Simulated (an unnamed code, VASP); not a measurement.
# One calculation of Ti3Al, two programs

INCAR

```
ALGO     = Fast           # electronic algorithm
EDIFF    = 1E-6           # SCF threshold, eV
ENCUT    = 520            # plane-wave cutoff, eV
GGA      = PS             # functional
ISIF     = 2              # what is computed and relaxed
ISMEAR   = 0              # smearing method
LASPH    = T              # aspherical terms in the spheres
LCHARG   = F              # write CHGCAR
LREAL    = F              # projectors in reciprocal space
LWAVE    = F              # write WAVECAR
NBANDS   = 28             # bands
NELM     = 80             # most SCF steps
PREC     = Accurate       # precision mode
SIGMA    = 0.15           # smearing width, eV
```

File KPOINTS:

```
k-points
0
Gamma
  15 15 6
```

Contents of POSCAR:

```
Ti3Al
1.0
    2.8701969374      0.0000000000      0.0000000000
   -1.4350984687      2.4856634617      0.0000000000
    0.0000000000      0.0000000000      9.3000121166
Ti Al
3 1
Direct
    0.6666666667      0.3333333333      0.0000000000
    0.3333333333      0.6666666667      0.7402302947
    0.3333333333      0.6666666667      0.2597697053
    0.6666666667      0.3333333333      0.5000000000
```

Input for the unnamed code:

```yaml
crystal:
  lattice:
    - [2.8701969374, 0.0, 0.0]
    - [-1.4350984687, 2.4856634617, 0.0]
    - [0.0, 0.0, 9.3000121166]
  atoms:
    - { symbol: Ti, position: [0.6666666667, 0.3333333333, 0.0] }
    - { symbol: Ti, position: [0.3333333333, 0.6666666667, 0.7402302947] }
    - { symbol: Ti, position: [0.3333333333, 0.6666666667, 0.2597697053] }
    - { symbol: Al, position: [0.6666666667, 0.3333333333, 0.5] }
basis:
  ecutwfc: 520.0
kpoints:
  mp_grid: { grid: [15, 15, 6] }
hamiltonian:
  xc: pbesol
  pseudopotentials: { kind: paw, paw: { folder: soft_1 } }
scf:
  occupations: { method: gaussian, width: 0.15 }
output:
  forces: true
  stress: true
  eigenvalues: true
  write_density: true
  write_potential: true
  elf: true
  volumetric_format: npy
```

Alike in both runs: task single point; functional PBEsol; k mesh 15 × 15 × 6; occupations gaussian, width 0.15 eV; no spin polarisation.

|  | VASP | unnamed code |
| --- | --- | --- |
| version | VASP 6.6.1 | unnamed code |
| potentials or method | VASP PAW PBE potentials, release 64 (Ti_sv, Al) | scalar-relativistic, plane waves, PAW |
| plane-wave cutoff (eV) | 520 | 520 |
| valence electrons in the cell | 39 | 39 |

```tsv
	VASP	unnamed code	unnamed code less VASP
gap on the k mesh at the Fermi level (eV)	none	none	-
pressure (GPa)	-0.2	-0.1	+0.10
traceless stress, the component that is largest in VASP (GPa)	-0.80	-0.87	-0.064
rms of the force components (eV/Å)	0.280	0.276	-0.0040
```

VASP's potentials were made for PBE, not for PBEsol, and the unnamed code warns of the same on its side. Atom by atom the forces differ by 0.004 eV/Å (rms over components). A gap of «none» marks a metal or a gap that the smearing closes. With one functional, cell and mesh, what is left measures potentials, basis and numerics.

How long it took:

- unnamed code: 26 s of wall time on 2 threads of an Arm Neoverse N1, started by `dft run input.yaml --threads 2 --pin off --max-ram 4096MiB --backend cpu --events-out ev --progress --plain --runs-dir out`.

Each time is that of a single run on a host shared with other jobs, which can slow it. A run may also have computed things that aren't shown. The unnamed code was a development build. These times show the scale of the cost.
